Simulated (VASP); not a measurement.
# Ga3AsP2 (Imm2) in VASP: notebook

The runs below take Ga3AsP2 through single point, with PBE.

All numbers are computed with VASP 6.6.1; they aren't measurements. Logs are shortened: lines on timing, memory, paths and dates and some standing lists are left out, and cuts for length are marked.

## Step 1: The cell of the first run

Symmetry: Imm2, No. 44, orthorhombic system. Conventional cell: a = 3.867 Å, b = 11.602 Å, c = 5.470 Å, α = 90.00°, β = 90.00°, γ = 90.00°. P (site symmetry m) has 4 Ga at 2.34 to 2.35 Å within 3.1 Å. Within 3.1 Å of Ga (site symmetry m) lie 3 P at 2.34 to 2.35 Å and 1 As at 2.43 Å. Ga (site symmetry mm2) has 2 P at 2.34 Å and 2 As at 2.41 Å within 3.1 Å. Within 3.2 Å of As (site symmetry mm2) lie 4 Ga at 2.41 to 2.43 Å.

## Step 2: Single point, PBE (20.45 Å³/atom)

INCAR reads:

```
SYSTEM = Ga3AsP2
PREC = Accurate
ENCUT = 520
EDIFF = 1E-7
ISMEAR = 0
SIGMA = 0.01
LREAL = .FALSE.
LASPH = .TRUE.
NELM = 100
ALGO = Normal
ISIF = 2
LWAVE = .FALSE.
LCHARG = .FALSE.
GGA = PE
NBANDS = 36
```

KPOINTS reads:

```
Automatic mesh
0
G
  6 6 6
  0 0 0
```

POSCAR reads:

```
Ga3AsP2
1.0
   -1.9336401907      5.8010929753      2.7348534702
    1.9336401907     -5.8010929753      2.7348534702
    1.9336401907      5.8010929753     -2.7348534702
P Ga As
2 3 1
Direct
    0.3328875926      0.0003382932      0.3325492994
    0.6677889939      0.0003382932      0.6674507006
    0.5727725954      0.7440926432      0.8286799522
    0.9154126911      0.7440926432      0.1713200478
    0.2619507998      0.7619507998      0.5000000000
   -0.0008126727     -0.0008126727      0.0000000000
```

Potentials or basis: VASP PAW PBE potentials, release 64 (P, Ga_d, As).

Started as:

```
$ cat potpaw_PBE.64/P/POTCAR potpaw_PBE.64/Ga_d/POTCAR potpaw_PBE.64/As/POTCAR > POTCAR
$ mpirun -np 1 vasp_std > vasp.out
```

OUTCAR:

```text
SYSTEM = Ga3AsP2
   PREC = Accurate
   ENCUT = 520
   EDIFF = 1E-7
   ISMEAR = 0
   LREAL = .FALSE.
   LASPH = .TRUE.
   NELM = 100
   ISIF = 2
   GGA = PE

 ion  position               nearest neighbor table
   1  0.333  0.000  0.333-   4 2.34   5 2.34   3 2.35   3 2.35
   2  0.668  0.000  0.667-   3 2.34   5 2.34   4 2.35   4 2.35
   3  0.573  0.744  0.829-   2 2.34   1 2.35   1 2.35   6 2.43
   4  0.915  0.744  0.171-   1 2.34   2 2.35   2 2.35   6 2.43
   5  0.262  0.762  0.500-   1 2.34   2 2.34   6 2.41   6 2.41
   6  0.999  0.999  0.000-   5 2.41   5 2.41   3 2.43   4 2.43

  LATTYP: Found a body centered orthorhombic cell.
 ALAT       =     3.8672803814
 B/A-ratio  =     1.4143548957
 C/A-ratio  =     3.0000891599

  Lattice vectors:

 A1 = (  -1.9336401907,   5.8010929753,  -2.7348534702)
 A2 = (   1.9336401907,   5.8010929753,   2.7348534702)
 A3 = (   1.9336401907,  -5.8010929753,  -2.7348534702)

Analysis of symmetry for initial positions (statically):
=====================================================================
 Subroutine PRICEL returns:
 Original cell was already a primitive cell.

 Routine SETGRP: Setting up the symmetry group for a
 body centered orthorhombic supercell.

 Subroutine GETGRP returns: Found  4 space group operations
 (whereof  4 operations were pure point group operations)
 out of a pool of  8 trial point group operations.

The static configuration has the point symmetry C_2v.

Analysis of symmetry for dynamics (positions and initial velocities):
=====================================================================
 Subroutine PRICEL returns:
 Original cell was already a primitive cell.

 Routine SETGRP: Setting up the symmetry group for a
 body centered orthorhombic supercell.

 Subroutine GETGRP returns: Found  4 space group operations
 (whereof  4 operations were pure point group operations)
 out of a pool of  8 trial point group operations.

The dynamic configuration has the point symmetry C_2v.

 Subroutine INISYM returns: Found  4 space group operations
 (whereof  4 operations are pure point group operations),
 and found     1 'primitive' translations

----------------------------------------------------------------------------------------

                                     Primitive cell

  volume of cell :     122.7099

  direct lattice vectors                    reciprocal lattice vectors
[... 97 lines left out ...]
   EDIFFG = 0.1E-05   stopping-criterion for IOM
   NSW    =      0    number of steps for IOM
   IBRION =     -1    ionic relax: 0-MD 1-quasi-New 2-CG
   NFREE  =      0    steps in history (QN), initial steepest desc. (CG)
   ISIF   =      2    stress and relaxation
   ISYM   =      2    0-nonsym 1-usesym 2-fastsym
   POTIM  = 0.5000    time-step for ionic-motion
   TEBEG  =    0.0;   TEEND  =   0.0 temperature during run
   PSTRESS=    0.0 pullay stress
   NELECT =      54.0000    total number of electrons
   NUPDOWN=      -1.0000    fix difference up-down
   EMIN   =  10.00;   EMAX   =-10.00  energy-range for DOS
   EFERMI =   0.00;   METHOD = LEGACY
   ISMEAR =     0;   SIGMA  =   0.01  broadening in eV -4-tet -1-fermi 0-gaus
   EFERMI_NEDOS =   21; number of points for ismear=-14 and -15
   IALGO  =     38    algorithm
   IMIX   =      4    mixing-type and parameters
     AMIX     =   0.40;   BMIX     =  1.00
     AMIX_MAG =   1.60;   BMIX_MAG =  1.00
  volume/ion in A,a.u.               =      20.45       138.01
  Fermi-wavevector in a.u.,A,eV,Ry     =   1.245220  2.353125 21.096839  1.550574
  Thomas-Fermi vector in A             =   2.379452
   LORBIT       =      0    0 simple, 1 ext, 2 COOP (PROOUT), +10 PAW based schemes
   GGA     = PE    functional components
   LHFCALC =     F    Hartree Fock is set to
   AEXX    =    0.0000 exact exchange contribution
   IVDW    =     0    specifies the selected vdW correction
   LEPSILON=     F    determine dielectric tensor
   LRPA    =     F    only Hartree local field effects (RPA)
 non-spin polarized calculation
 Gauss-broadening in eV      SIGMA  =   0.01
  energy-cutoff  :      520.00
  volume of cell :      122.71
 maximum number of plane-waves:      3325
 NGX is ok and might be reduce to    50
   NGX = 25   NGY = 25   NGZ = 25

 number of electron      54.0000002 magnetization

 Free energy of the ion-electron system (eV)
  ---------------------------------------------------
  ext. energy  EPLUGINS =         0.00000000
  ---------------------------------------------------
  free energy    TOTEN  =       -26.36976627 eV

  energy without entropy =      -26.36976627  energy(sigma->0) =      -26.36976627

 E-fermi :   4.7977     XC(G=0):  -9.8737

 val. band max:        4.7180118179   @ k =   0.0000   0.0000   0.0000
 cond. band min:       6.1718646059   @ k =   0.5000   0.0000  -0.0000
 fundamental gap:      1.4538527880
 Fermi energy:         4.7977363718

 k-point     1 :       0.0000    0.0000    0.0000
  band No.  band energies     occupation
      1     -10.1336      2.00000
      2     -10.1247      2.00000
      3     -10.0318      2.00000
      4     -10.0311      2.00000
      5     -10.0256      2.00000
      6      -9.9876      2.00000
[... 925 lines left out ...]
     35      10.4511      0.00000
     36      10.9401      0.00000

 [... further k-points ...]

------------------------ aborting loop because EDIFF is reached ----------------------------------------

  FORCE on cell =-STRESS in cart. coord.  units (eV):
  Direction    XX          YY          ZZ          XY          YZ          ZX
  --------------------------------------------------------------------------------------
  -------------------------------------------------------------------------------------
  Total        3.9796277      3.9113540      3.8934576      0.0000000      0.0000000      0.0000000
  in kB       51.9605191     51.0690949     50.8354286      0.0000000      0.0000000      0.0000000
  external PRESSURE =      51.2883476 kB  Pullay stress =       0.0000000 kB

 VOLUME and BASIS-vectors are now :
 -----------------------------------------------------------------------------
  energy-cutoff  :      520.00
  volume of cell :      122.71
      direct lattice vectors                 reciprocal lattice vectors
    -1.933640191  5.801092975  2.734853470     0.000000000  0.086190654  0.182825151
     1.933640191 -5.801092975  2.734853470     0.258579648  0.000000000  0.182825151
     1.933640191  5.801092975 -2.734853470     0.258579648  0.086190654  0.000000000

 POSITION                                       TOTAL-FORCE (eV/Angst)
 -----------------------------------------------------------------------------------
      0.00000      3.85830      0.00185         0.000000      0.005526      0.017407
     -0.00000      7.74389      0.00185         0.000000     -0.005526      0.017407
      1.93364      3.81341      1.33512        -0.000000     -0.010614     -0.023164
     -0.00000      1.98769      4.06997         0.000000      0.010614     -0.023164
      1.93364     -0.00000      1.43279         0.000000      0.000000      0.046422
      0.00000      0.00000      5.46526        -0.000000     -0.000000     -0.034907
 -----------------------------------------------------------------------------------
    total drift:                                0.000001     -0.000001      0.000752

  FREE ENERGIE OF THE ION-ELECTRON SYSTEM (eV)
  ---------------------------------------------------
  free  energy   TOTEN  =       -26.3697662677 eV

  energy  without entropy=      -26.3697662677  energy(sigma->0) =      -26.36976627
```

Wall time 10 min (1 thread of Intel Xeon 8259CL, shared host); peak memory 0.45 GiB.

Results:

| Property | Result |
| --- | --- |
| Free energy | -26.3698 eV |
| Pressure | 5.1 GPa |
| Largest force | 0.046 eV/Å |
| Band gap on the k mesh | 1.45 eV (least direct gap 1.54 eV) |

Forces in eV/Å, atoms in the order of the input:
```
P    0.000  0.006  0.017
P    0.000 -0.006  0.017
Ga   0.000 -0.011 -0.023
Ga   0.000  0.011 -0.023
Ga   0.000  0.000  0.046
As   0.000  0.000 -0.035
```

Stress tensor (GPa, compression positive):
```
5.20 0.00 0.00
0.00 5.11 0.00
0.00 0.00 5.08
```

Caveat: the cell stands under pressure.

## Step 3: Single point, PBE (21.10 Å³/atom)

This run uses another cell than the first one, of 21.10 Å³/atom.

INCAR reads:

```
  ALGO = Normal
  EDIFF = 1E-6
  ENCUT = 520
  GGA = PE
  ISIF = 2
  ISMEAR = 0
  LASPH = True
  LCHARG = False
  LREAL = False
  LWAVE = False
  NBANDS = 36
  NELM = 60
  PREC = Accurate
  SIGMA = 0.01
```

KPOINTS reads:

```
k-points
0
Gamma
  6 6 6
```

POSCAR: that of step 2 with these lines changed.

```diff
@@ -2,5 +2,5 @@
 1.0
-   -1.9336401907      5.8010929753      2.7348534702
-    1.9336401907     -5.8010929753      2.7348534702
-    1.9336401907      5.8010929753     -2.7348534702
+   -1.9539957938      5.8621615996      2.7636435172
+    1.9539957938     -5.8621615996      2.7636435172
+    1.9539957938      5.8621615996     -2.7636435172
 P Ga As
```

Potentials or basis: VASP PAW PBE potentials, release 64 (P, Ga_d, As).

Started as:

```
$ cat potpaw_PBE.64/P/POTCAR potpaw_PBE.64/Ga_d/POTCAR potpaw_PBE.64/As/POTCAR > POTCAR
$ mpirun -np 1 vasp_std > vasp.out
```

Wall time 10 min (1 thread of Intel Xeon 8259CL, shared host); peak memory 0.46 GiB.

The run converged. Its results:

| Quantity | Value |
| --- | --- |
| Free energy | -26.4608 eV |
| Pressure | 2.4 GPa |
| Largest force | 0.030 eV/Å |
| Band gap on the k mesh | 1.28 eV |

Forces on the atoms (eV/Å):
```
P    0.000  0.002  0.008
P    0.000 -0.002  0.008
Ga   0.000 -0.011 -0.015
Ga   0.000  0.011 -0.015
Ga   0.000  0.000  0.030
As   0.000  0.000 -0.016
```

Stress tensor (GPa, compression positive):
```
2.45 0.00 0.00
0.00 2.37 0.00
0.00 0.00 2.34
```

Levels at points of the mesh, in eV from the valence-band top:
```
           k point  band 23  band 24  band 25  band 26  band 27  band 28  band 29  band 30  band 31  band 32
(0.00, 0.00, 0.00)    -2.19    -1.83    -0.06    -0.06     0.00     1.29     2.16     2.55     3.77     3.79
(0.50, 0.00, 0.00)    -1.79    -1.76    -1.61    -1.16    -0.96     1.36     2.52     2.76     3.94     4.10
(0.00, 0.50, 0.00)    -3.67    -2.57    -2.43    -1.17    -1.16     1.37     3.73     3.78     4.34     4.48
(0.50, 0.50, 0.00)    -3.28    -2.72    -2.69    -2.18    -1.95     1.53     1.71     3.50     3.51     4.08
(0.50, 0.50, 0.50)    -2.70    -2.15    -2.09    -0.78    -0.31     1.53     1.68     2.84     3.07     4.52
```

A k mesh can miss the band edges.

## Step 4: Single point, PBE

This run uses another cell than the first one, of 21.76 Å³/atom.

INCAR reads:

```
SYSTEM = Ga3AsP2
ALGO = Normal ; EDIFF = 1E-6
ENCUT = 520 ; GGA = PE
ISIF = 2 ; ISMEAR = 0
LASPH = .True. ; LCHARG = .False.
LREAL = .False. ; LWAVE = .False.
NBANDS = 36 ; NELM = 60
PREC = Accurate ; SIGMA = 0.01
```

KPOINTS reads:

```
k-points
0
Gamma
  6 6 6
  0 0 0
```

POSCAR: that of step 3 with these lines changed.

```diff
@@ -2,5 +2,5 @@
 1.0
-   -1.9539957938      5.8621615996      2.7636435172
-    1.9539957938     -5.8621615996      2.7636435172
-    1.9539957938      5.8621615996     -2.7636435172
+   -1.9739359036      5.9219837069      2.7918459091
+    1.9739359036     -5.9219837069      2.7918459091
+    1.9739359036      5.9219837069     -2.7918459091
 P Ga As
```

Started as:

```
$ cat potpaw_PBE.64/P/POTCAR potpaw_PBE.64/Ga_d/POTCAR potpaw_PBE.64/As/POTCAR > POTCAR
$ mpirun -np 1 vasp_std > vasp.out
```

Run time: 11 min. Hardware: 1 thread of Intel Xeon 8259CL, shared host; peak memory 0.52 GiB.

The run converged. Its results:

```yaml
Free_energy: -26.4900 eV
Pressure: 0.1 GPa
Largest_force: 0.016 eV/Å
Band_gap_on_the_k_mesh: 1.04 eV
```

Forces on the atoms (eV/Å):
```
P    0.000 -0.001 -0.001
P    0.000  0.001 -0.001
Ga   0.000 -0.011 -0.007
Ga   0.000  0.011 -0.007
Ga   0.000  0.000  0.016
As   0.000  0.000  0.000
```

Stress tensor (GPa, compression positive):
```
0.13 0.00 0.00
0.00 0.05 0.00
0.00 0.00 0.02
```

Levels at points of the mesh, in eV from the valence-band top:
```tsv
k point	band 24	band 25	band 26	band 27	band 28	band 29	band 30	band 31
(0.00, 0.00, 0.00)	-1.76	-0.06	-0.06	0.00	1.04	2.17	2.55	3.78
(0.50, 0.00, 0.00)	-1.70	-1.55	-1.12	-0.92	1.27	2.49	2.71	3.86
(0.00, 0.50, 0.00)	-2.47	-2.33	-1.12	-1.11	1.28	3.65	3.69	4.33
(0.50, 0.50, 0.00)	-2.61	-2.59	-2.10	-1.87	1.59	1.73	3.45	3.46
(0.50, 0.50, 0.50)	-2.06	-2.00	-0.76	-0.29	1.59	1.70	2.72	2.93
```

## Step 5: Single point, PBE (22.41 Å³/atom)

This run uses another cell than the first one, of 22.41 Å³/atom.

INCAR reads:

```
PREC     = Accurate       # precision mode
ENCUT    = 520            # plane-wave cutoff, eV
EDIFF    = 1E-6           # SCF threshold, eV
ISMEAR   = 0              # smearing method
SIGMA    = 0.01           # smearing width, eV
LREAL    = False          # projectors in reciprocal space
LASPH    = True           # aspherical terms in the spheres
NELM     = 60             # most SCF steps
ALGO     = Normal         # electronic algorithm
ISIF     = 2              # what is computed and relaxed
LWAVE    = False          # write WAVECAR
LCHARG   = False          # write CHGCAR
GGA      = PE             # functional
NBANDS   = 36             # bands
```

KPOINTS reads:

```
regular mesh
0
Gamma
  6 6 6
```

POSCAR: that of step 4 with these lines changed.

```diff
@@ -2,5 +2,5 @@
 1.0
-   -1.9739359036      5.9219837069      2.7918459091
-    1.9739359036     -5.9219837069      2.7918459091
-    1.9739359036      5.9219837069     -2.7918459091
+   -1.9934810946      5.9806210224      2.8194897456
+    1.9934810946     -5.9806210224      2.8194897456
+    1.9934810946      5.9806210224     -2.8194897456
 P Ga As
```

Started as:

```
$ cat potpaw_PBE.64/P/POTCAR potpaw_PBE.64/Ga_d/POTCAR potpaw_PBE.64/As/POTCAR > POTCAR
$ mpirun -np 1 vasp_std > vasp.out
```

It took 12 min on 1 thread of Intel Xeon 8259CL, shared host; peak memory 0.52 GiB.

The run converged. Its results:

```
Free energy            : -26.4670 eV
Pressure               : -1.9 GPa
Largest force          : 0.015 eV/Å
Band gap on the k mesh : 0.81 eV
```

Forces in eV/Å, atoms in the order of the input:
```
P    0.000 -0.004 -0.008
P    0.000  0.004 -0.008
Ga   0.000 -0.012 -0.001
Ga   0.000  0.012 -0.001
Ga   0.000  0.000  0.004
As   0.000  0.000  0.015
```

Stress tensor (GPa, compression positive):
```
-1.84  0.00  0.00
 0.00 -1.91  0.00
 0.00  0.00 -1.94
```

Levels at points of the mesh, in eV from the valence-band top:
| k point | band 24 | band 25 | band 26 | band 27 | band 28 | band 29 | band 30 | band 31 |
| --- | --- | --- | --- | --- | --- | --- | --- | --- |
| (0.00, 0.00, 0.00) | -1.69 | -0.06 | -0.06 | 0.00 | 0.81 | 2.17 | 2.55 | 3.77 |
| (0.50, 0.00, 0.00) | -1.64 | -1.49 | -1.08 | -0.88 | 1.19 | 2.44 | 2.66 | 3.78 |
| (0.00, 0.50, 0.00) | -2.38 | -2.24 | -1.08 | -1.07 | 1.19 | 3.56 | 3.61 | 4.33 |
| (0.50, 0.50, 0.00) | -2.51 | -2.49 | -2.02 | -1.79 | 1.64 | 1.75 | 3.38 | 3.40 |
| (0.50, 0.50, 0.50) | -1.98 | -1.92 | -0.73 | -0.28 | 1.64 | 1.71 | 2.59 | 2.79 |

A k mesh can miss the band edges.

## Step 6: The runs side by side

```csv
cell,gap on the mesh (eV),pressure (GPa),largest force (eV/Å)
"a = 6.699 Å, angles 146.4, 60.0, 131.8°, 6 atoms",1.45,5.1,0.05
"a = 6.769 Å, angles 146.4, 60.0, 131.8°, 6 atoms",1.28,2.4,0.03
"a = 6.838 Å, angles 146.4, 60.0, 131.8°, 6 atoms",1.04,0.1,0.02
"a = 6.906 Å, angles 146.4, 60.0, 131.8°, 6 atoms",0.81,-1.9,0.02
```

Alike in all rows: task single point; level PBE; potentials or basis VASP PAW PBE potentials, release 64 (P, Ga_d, As); no spin polarisation; k mesh 6 × 6 × 6; cutoff (eV) 520; smearing gaussian 0.01 eV.

Caveats: the cell stands under pressure (at least some runs).

Absolute energies hang on the potentials; compare differences alone.
